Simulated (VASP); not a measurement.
InGa10O18 (a cell with a defect): single point with PBE

The system is InGa10O18 (a cell with a defect).

```xyz
29
Lattice="0.0000 9.2497 0.0000 -1.3977 0.0000 5.7086 6.2280 -1.5416 0.0067" Properties=species:S:1:pos:R:3 pbc="T T T"
In    3.3896    0.1388    3.9501
Ga    1.5967    1.5907    1.7837
Ga    4.8138    1.5923    1.1344
Ga    0.0565   -0.0579    4.5655
Ga    1.5648    4.6111    1.8264
Ga    4.7410    4.6503    1.1346
Ga    0.3015    3.1219    4.5285
Ga    3.2800    6.0419    3.9305
Ga    1.5103    7.6887    1.8429
Ga    4.8284    7.6983    1.1784
Ga   -0.0198    6.0802    4.5532
O    -0.7640    1.5601    4.3121
O     5.8332    0.0058    1.3963
O     3.4427    1.4591    2.3445
O     1.2824   -0.0544    3.1682
O     1.8187   -0.0599    0.6531
O     2.6054    1.4976    5.2401
O    -0.8509    4.5208    4.2996
O     5.8010    3.1400    1.4344
O     3.4229    4.8254    2.4190
O     1.2883    3.0788    3.0098
O     1.9597    3.1105    0.6321
O     2.7090    4.7756    5.1634
O    -0.9878    7.6676    4.2759
O     5.8112    6.1603    1.4972
O     3.4761    7.6707    2.4682
O     1.3332    6.2182    3.2256
O     1.7998    6.2055    0.6477
O     2.9613    7.6214    5.1091
```

| Quantity | Value |
| --- | --- |
| Program | VASP 6.6.1 |
| Task | single point |
| Functional | PBE |
| Potentials or basis | VASP PAW PBE potentials, release 64 (In_d, Ga_d, O) |
| Cutoff | 520 eV |
| k mesh | 2 × 2 × 2, shifted |
| Occupations | fermi-dirac, width 0.01 eV |
| Spin | no spin polarisation |
| Dipole correction | no |
| Charge | -3 |
| Further INCAR settings | ALGO = Normal; EDIFF = 1e-06; NBANDS = 146; NELECT = 254.0 |

```
Largest force : 0.081 eV/Å
```

Forces on the atoms (eV/Å):
```
In  -0.002 -0.006 -0.005
Ga  -0.002 -0.013  0.013
Ga  -0.016  0.020 -0.025
Ga   0.006  0.022  0.025
Ga   0.007  0.001 -0.005
Ga  -0.014 -0.027 -0.016
Ga   0.043 -0.020  0.022
Ga   0.009  0.000 -0.013
Ga   0.000 -0.008 -0.001
Ga   0.010 -0.011 -0.003
Ga  -0.006 -0.005  0.012
O   -0.004  0.007 -0.005
O    0.040 -0.011  0.008
O   -0.014 -0.012  0.001
O    0.016  0.002 -0.009
O    0.008 -0.008 -0.032
O   -0.049  0.047  0.020
O   -0.070  0.041 -0.006
O    0.036 -0.015  0.007
O    0.014 -0.030  0.005
O   -0.012 -0.012  0.010
O    0.020  0.018 -0.030
O   -0.016 -0.063  0.017
O   -0.016  0.030 -0.010
O    0.013  0.018  0.011
O   -0.009  0.019  0.013
O    0.000  0.010  0.012
O    0.028 -0.027 -0.009
O   -0.020  0.033 -0.006
```

Levels at points of the mesh, in eV from the Fermi level:
| k point | band 123 | band 124 | band 125 | band 126 | band 127 | band 128 | band 129 | band 130 | band 131 | band 132 |
| --- | --- | --- | --- | --- | --- | --- | --- | --- | --- | --- |
| (0.25, 0.25, 0.25) | -0.75 | -0.68 | -0.46 | -0.30 | -0.26 | 3.62 | 4.43 | 4.90 | 5.14 | 5.45 |

Run time: 12 min on 1 thread of Intel Xeon 8259CL (shared host), peak memory 0.49 GiB.

Caveat: the k points lie up to 0.55 Å⁻¹ apart; the cell carries a net charge on a neutralising background, which shifts energy and pressure; the cell is charged against a uniform background, so pressure and absolute levels hang on convention; spin-orbit coupling is left out, which moves the levels of the heavy elements.
